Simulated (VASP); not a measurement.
# AlGaN2 (an interface model) in VASP: further runs

AlGaN2 (an interface model) is run at these levels: PBEsol; tasks: single point.

Program: VASP 6.6.1. These are calculated values, not measurements. Logs are shortened: lines on timing, memory, paths and dates and some standing lists are left out, and cuts for length are marked.

## Step 1: The cell of the first run

The cell holds layers of an interface, 20 atoms: a = 3.096 Å, b = 3.096 Å, c = 22.415 Å, α = 90.00°, β = 90.00°, γ = 90.00°.

## Step 2: Single point, PBEsol

INCAR

```
  ALGO = Normal
  EDIFF = 1E-6
  ENCUT = 520
  GGA = PS
  GGA_COMPAT = False
  ISIF = 2
  ISMEAR = -1
  LASPH = True
  LCHARG = True
  LELF = True
  LREAL = False
  LVHAR = True
  LWAVE = False
  NBANDS = 81
  NELM = 120
  PREC = Accurate
  SIGMA = 0.05
```

KPOINTS

```
k-points
0
Gamma
  6 6 1
```

POSCAR

```
AlGaN2
1.0
    2.1888610000      2.1888610000      0.0000000000
   -2.1888610000      2.1888610000      0.0000000000
    0.0000000000      0.0000000000     22.4153550000
Ga Al N
5 5 10
Direct
    0.0000000000      0.0000000000      0.0000000000
    0.0000000000      0.0000000000      0.2047000000
    0.0000000000      0.0000000000      0.4094000000
    0.5000000000      0.5000000000      0.1023500000
    0.5000000000      0.5000000000      0.3070500000
    0.0000000000      0.0000000000      0.6094000000
    0.0000000000      0.0000000000      0.8047000000
    0.5000000000      0.5000000000      0.5117500000
    0.5000000000      0.5000000000      0.7070500000
    0.5000000000      0.5000000000      0.9023500000
    0.5000000000      0.0000000000      0.0511750000
    0.5000000000      0.0000000000      0.2558750000
    0.5000000000      0.0000000000      0.4605750000
    0.5000000000      0.0000000000      0.6582250000
    0.5000000000      0.0000000000      0.8535250000
    0.0000000000      0.5000000000      0.1535250000
    0.0000000000      0.5000000000      0.3582250000
    0.0000000000      0.5000000000      0.5605750000
    0.0000000000      0.5000000000      0.7558750000
    0.0000000000      0.5000000000      0.9511750000
```

Potentials or basis: VASP PAW PBE potentials, release 64 (Ga_d, Al, N).

On the command line:

```bash
> cat potpaw_PBE.64/Ga_d/POTCAR potpaw_PBE.64/Al/POTCAR potpaw_PBE.64/N/POTCAR > POTCAR
> mpirun -np 1 vasp_std > vasp.out
```

OUTCAR:

```text
EDIFF = 1E-6
   ENCUT = 520
   GGA = PS
   ISIF = 2
   ISMEAR = -1
   LASPH = True
   LREAL = False
   NELM = 120
   PREC = Accurate

 ion  position               nearest neighbor table
   1  0.000  0.000  0.000-  20 1.90  20 1.90  11 1.93  11 1.93  10 3.10  10 3.10  10 3.10  10 3.10

   2  0.000  0.000  0.205-  12 1.93  16 1.93  16 1.93  12 1.93
   3  0.000  0.000  0.409-  13 1.93  17 1.93  17 1.93  13 1.93
   4  0.500  0.500  0.102-  11 1.93  16 1.93  11 1.93  16 1.93
   5  0.500  0.500  0.307-  12 1.93  12 1.93  17 1.93  17 1.93
   6  0.000  0.000  0.609-  14 1.90  18 1.90  18 1.90  14 1.90   8 3.10   9 3.10   8 3.10   8 3.10
                             9 3.10   9 3.10   8 3.10   9 3.10
   7  0.000  0.000  0.805-  19 1.90  19 1.90  15 1.90  15 1.90   9 3.10   9 3.10   9 3.10   9 3.10
                            10 3.10  10 3.10  10 3.10  10 3.10
   8  0.500  0.500  0.512-  18 1.90  18 1.90  13 1.93  13 1.93   6 3.10   6 3.10   6 3.10   6 3.10

   9  0.500  0.500  0.707-  14 1.90  19 1.90  14 1.90  19 1.90   7 3.10   7 3.10   7 3.10   7 3.10
                             6 3.10   6 3.10   6 3.10   6 3.10
  10  0.500  0.500  0.902-  15 1.90  20 1.90  15 1.90  20 1.90   1 3.10   7 3.10   1 3.10   1 3.10
                             7 3.10   7 3.10   1 3.10   7 3.10
  11  0.500  0.000  0.051-   1 1.93   4 1.93   4 1.93   1 1.93
  12  0.500  0.000  0.256-   5 1.93   5 1.93   2 1.93   2 1.93
  13  0.500  0.000  0.461-   3 1.93   8 1.93   8 1.93   3 1.93
  14  0.500  0.000  0.658-   6 1.90   9 1.90   9 1.90   6 1.90
  15  0.500  0.000  0.854-   7 1.90  10 1.90  10 1.90   7 1.90
  16  0.000  0.500  0.154-   2 1.93   4 1.93   2 1.93   4 1.93
  17  0.000  0.500  0.358-   3 1.93   5 1.93   3 1.93   5 1.93
  18  0.000  0.500  0.561-   6 1.90   8 1.90   6 1.90   8 1.90
  19  0.000  0.500  0.756-   7 1.90   7 1.90   9 1.90   9 1.90
  20  0.000  0.500  0.951-   1 1.90  10 1.90   1 1.90  10 1.90

  LATTYP: Found a simple tetragonal cell.
 ALAT       =     3.0955169123
 C/A-ratio  =     7.2412316375

  Lattice vectors:

 A1 = (   2.1888610000,   2.1888610000,   0.0000000000)
 A2 = (  -2.1888610000,   2.1888610000,   0.0000000000)
 A3 = (   0.0000000000,   0.0000000000,  22.4153550000)

Analysis of symmetry for initial positions (statically):
=====================================================================
 Subroutine PRICEL returns:
 Original cell was already a primitive cell.

 Routine SETGRP: Setting up the symmetry group for a
 simple tetragonal supercell.

 Subroutine GETGRP returns: Found  4 space group operations
 (whereof  4 operations were pure point group operations)
 out of a pool of 16 trial point group operations.

The static configuration has the point symmetry C_2v.

Analysis of symmetry for dynamics (positions and initial velocities):
=====================================================================
 Subroutine PRICEL returns:
 Original cell was already a primitive cell.

 Routine SETGRP: Setting up the symmetry group for a
 simple tetragonal supercell.

 Subroutine GETGRP returns: Found  4 space group operations
 (whereof  4 operations were pure point group operations)
 out of a pool of 16 trial point group operations.

The dynamic configuration has the point symmetry C_2v.

 Subroutine INISYM returns: Found  4 space group operations
 (whereof  4 operations are pure point group operations),
 and found     1 'primitive' translations

----------------------------------------------------------------------------------------

                                     Primitive cell

  volume of cell :     214.7890

  direct lattice vectors                    reciprocal lattice vectors
     2.188861000  2.188861000  0.000000000     0.228429306  0.228429306  0.000000000
    -2.188861000  2.188861000  0.000000000    -0.228429306  0.228429306  0.000000000
     0.000000000  0.000000000 22.415355000     0.000000000  0.000000000  0.044612276

  length of vectors
     3.095516912  3.095516912 22.415355000     0.323047823  0.323047823  0.044612276

  position of ions in fractional coordinates (direct lattice)
     0.000000000  0.000000000  0.000000000
     0.000000000  0.000000000  0.204700000
     0.000000000  0.000000000  0.409400000
     0.500000000  0.500000000  0.102350000
     0.500000000  0.500000000  0.307050000
     0.000000000  0.000000000  0.609400000
[... 12 lines left out ...]
     0.000000000  0.500000000  0.755875000
     0.000000000  0.500000000  0.951175000

  ion indices of the primitive-cell ions
   primitive index   ion index
                 1           1
                 2           2
                 3           3
                 4           4
                 5           5
                 6           6
[... 12 lines left out ...]
                19          19
                20          20

----------------------------------------------------------------------------------------

 KPOINTS: k-points

Automatic generation of k-mesh.
 Grid dimensions read from file:
 generate k-points for:    6    6    1

 Generating k-lattice:

  Cartesian coordinates                     Fractional coordinates (reciprocal lattice)
     0.038071551  0.038071551  0.000000000     0.166666667  0.000000000  0.000000000
    -0.038071551  0.038071551  0.000000000     0.000000000  0.166666667  0.000000000
     0.000000000  0.000000000  0.044612276     0.000000000  0.000000000  1.000000000

  Length of vectors
     0.053841304  0.053841304  0.044612276

  Shift w.r.t. Gamma in fractional coordinates (k-lattice)
     0.000000000  0.000000000  0.000000000

 Subroutine IBZKPT returns following result:
 ===========================================

 Found     16 irreducible k-points:

 Following reciprocal coordinates:
            Coordinates               Weight
  0.000000  0.000000  0.000000      1.000000
  0.166667  0.000000  0.000000      2.000000
  0.000000  0.166667  0.000000      2.000000
  0.333333  0.000000  0.000000      2.000000
  0.000000  0.333333  0.000000      2.000000
  0.500000  0.000000  0.000000      1.000000
[... 8 lines left out ...]
 -0.333333  0.500000  0.000000      2.000000
  0.500000  0.500000  0.000000      1.000000
   k-points           NKPTS =     16   k-points in BZ     NKDIM =     16   number of bands    NBANDS=     81
   number of dos      NEDOS =    301   number of ions     NIONS =     20
   total plane-waves  NPLWV =  96768
   dimension x,y,z NGX =    24 NGY =   24 NGZ =  168
   dimension x,y,z NGXF=    48 NGYF=   48 NGZF=  336
   ions per type =               5   5  10
   NGX,Y,Z   is equivalent  to a cutoff of  12.89, 12.89, 12.46 a.u.
   NGXF,Y,Z  is equivalent  to a cutoff of  25.78, 25.78, 24.92 a.u.
 SYSTEM =  unknown system
   PREC   = accura    normal or accurate (medium, high low for compatibility)
   ISTART =      0    job   : 0-new  1-cont  2-samecut
   ICHARG =      2    charge: 1-file 2-atom 10-const
   ISPIN  =      1    spin polarized calculation?
   LNONCOLLINEAR =      F non collinear calculations
   LSORBIT =      F    spin-orbit coupling
   LASPH  =      T    aspherical Exc in radial PAW
   ENCUT  =  520.0 eV  38.22 Ry    6.18 a.u.   5.76  5.76 41.68*2*pi/ulx,y,z
   NELM   =    120;   NELMIN=  2; NELMDL= -5     # of ELM steps
   EDIFF  = 0.1E-05   stopping-criterion for ELM
   LREAL  =      F    real-space projection
   EDIFFG = 0.1E-04   stopping-criterion for IOM
   NSW    =      0    number of steps for IOM
   IBRION =     -1    ionic relax: 0-MD 1-quasi-New 2-CG
   NFREE  =      0    steps in history (QN), initial steepest desc. (CG)
   ISIF   =      2    stress and relaxation
   ISYM   =      2    0-nonsym 1-usesym 2-fastsym
   POTIM  = 0.5000    time-step for ionic-motion
   TEBEG  =    0.0;   TEEND  =   0.0 temperature during run
   PSTRESS=    0.0 pullay stress
   NELECT =     130.0000    total number of electrons
   NUPDOWN=      -1.0000    fix difference up-down
   EMIN   =  10.00;   EMAX   =-10.00  energy-range for DOS
   EFERMI =   0.00;   METHOD = LEGACY
   ISMEAR =    -1;   SIGMA  =   0.05  broadening in eV -4-tet -1-fermi 0-gaus
   EFERMI_NEDOS =   21; number of points for ismear=-14 and -15
   IALGO  =     38    algorithm
   IMIX   =      4    mixing-type and parameters
     AMIX     =   0.40;   BMIX     =  1.00
     AMIX_MAG =   1.60;   BMIX_MAG =  1.00
  volume/ion in A,a.u.               =      10.74        72.47
  Fermi-wavevector in a.u.,A,eV,Ry     =   1.384794  2.616882 26.091286  1.917655
  Thomas-Fermi vector in A             =   2.509265
   LORBIT       =      0    0 simple, 1 ext, 2 COOP (PROOUT), +10 PAW based schemes
   GGA     = PS    functional components
   LHFCALC =     F    Hartree Fock is set to
   AEXX    =    0.0000 exact exchange contribution
   IVDW    =     0    specifies the selected vdW correction
   LEPSILON=     F    determine dielectric tensor
   LRPA    =     F    only Hartree local field effects (RPA)
 non-spin polarized calculation
  energy-cutoff  :      520.00
  volume of cell :      214.79
 maximum number of plane-waves:      5796
   NGX = 11   NGY = 11   NGZ = 83

 number of electron     129.9999986 magnetization

 Free energy of the ion-electron system (eV)
  ---------------------------------------------------
  ext. energy  EPLUGINS =         0.00000000
  ---------------------------------------------------
  free energy    TOTEN  =      -143.44484494 eV

  energy without entropy =     -143.44484494  energy(sigma->0) =     -143.44484494

 E-fermi :   7.2646     XC(G=0): -11.6226

 val. band max:        6.1980503991   @ k =   0.0000   0.0000   0.0000
 cond. band min:       8.5505360877   @ k =   0.0000   0.0000   0.0000
 fundamental gap:      2.3524856886
 Fermi energy:         7.2645701657

 k-point     1 :       0.0000    0.0000    0.0000
  band No.  band energies     occupation
      1      -9.9827      2.00000
      2      -9.7886      2.00000
      3      -9.6884      2.00000
      4      -9.3383      2.00000
      5      -9.2550      2.00000
      6      -8.8812      2.00000
[... 69 lines left out ...]
     76      13.5155      0.00000
     77      13.6740      0.00000
[... 1198 lines left out ...]
     76      12.8421      0.00000
     77      13.1378      0.00000
 [bands above 77 left out]

------------------------ aborting loop because EDIFF is reached ----------------------------------------

  FORCE on cell =-STRESS in cart. coord.  units (eV):
  Direction    XX          YY          ZZ          XY          YZ          ZX
  --------------------------------------------------------------------------------------
  -------------------------------------------------------------------------------------
  Total        6.1248368      6.1248368      1.4171150     -0.1620841      0.0000000      0.0000000
  in kB       45.6870505     45.6870505     10.5706984     -1.2090354      0.0000000      0.0000000
  external PRESSURE =      33.9815998 kB  Pullay stress =       0.0000000 kB

 VOLUME and BASIS-vectors are now :
 -----------------------------------------------------------------------------
  energy-cutoff  :      520.00
  volume of cell :      214.79
      direct lattice vectors                 reciprocal lattice vectors
     2.188861000  2.188861000  0.000000000     0.228429306  0.228429306  0.000000000
    -2.188861000  2.188861000  0.000000000    -0.228429306  0.228429306  0.000000000
     0.000000000  0.000000000 22.415355000     0.000000000  0.000000000  0.044612276

 POSITION                                       TOTAL-FORCE (eV/Angst)
 -----------------------------------------------------------------------------------
      0.00000      0.00000      0.00000        -0.000000      0.000000      0.868187
      0.00000      0.00000      4.58842        -0.000000      0.000000      0.003651
      0.00000      0.00000      9.17685        -0.000000     -0.000000      0.003915
      0.00000      2.18886      2.29421         0.000000      0.000000     -0.000325
      0.00000      2.18886      6.88263         0.000000      0.000000      0.001045
      0.00000      0.00000     13.65992        -0.000000     -0.000000      0.006356
[... 12 lines left out ...]
     -1.09443      1.09443     16.94321        -0.000000      0.000000     -0.003359
     -1.09443      1.09443     21.32093        -0.000000      0.000000     -1.118272
 -----------------------------------------------------------------------------------
    total drift:                                0.000000      0.000000      0.000269

  FREE ENERGIE OF THE ION-ELECTRON SYSTEM (eV)
  ---------------------------------------------------
  free  energy   TOTEN  =      -143.4448449392 eV

  energy  without entropy=     -143.4448449391  energy(sigma->0) =     -143.44484494
```

Wall time 10 min (1 thread of Oxide Virtual Turin-like, shared host); peak memory 0.36 GiB.

What came out:

| Item | Value |
| --- | --- |
| Free energy | -143.4448 eV |
| Pressure | 3.4 GPa |
| Largest force | 1.118 eV/Å |
| Band gap on the k mesh | 2.35 eV |

Forces in eV/Å, atoms in the order of the input:
```
Ga   0.000  0.000  0.868
Ga   0.000  0.000  0.004
Ga   0.000  0.000  0.004
Ga   0.000  0.000  0.000
Ga   0.000  0.000  0.001
Al   0.000  0.000  0.006
Al   0.000  0.000  0.010
Al   0.000  0.000 -0.887
Al   0.000  0.000  0.001
Al   0.000  0.000  0.026
N    0.000  0.000  0.050
N    0.000  0.000 -0.001
N    0.000  0.000  1.051
N    0.000  0.000 -0.003
N    0.000  0.000  0.030
N    0.000  0.000 -0.002
N    0.000  0.000 -0.022
N    0.000  0.000 -0.013
N    0.000  0.000 -0.003
N    0.000  0.000 -1.118
```

Caveat: the PAW data sets were made with another functional, which shifts forces and pressure a little.

(Part 1 of 2 ends here.)
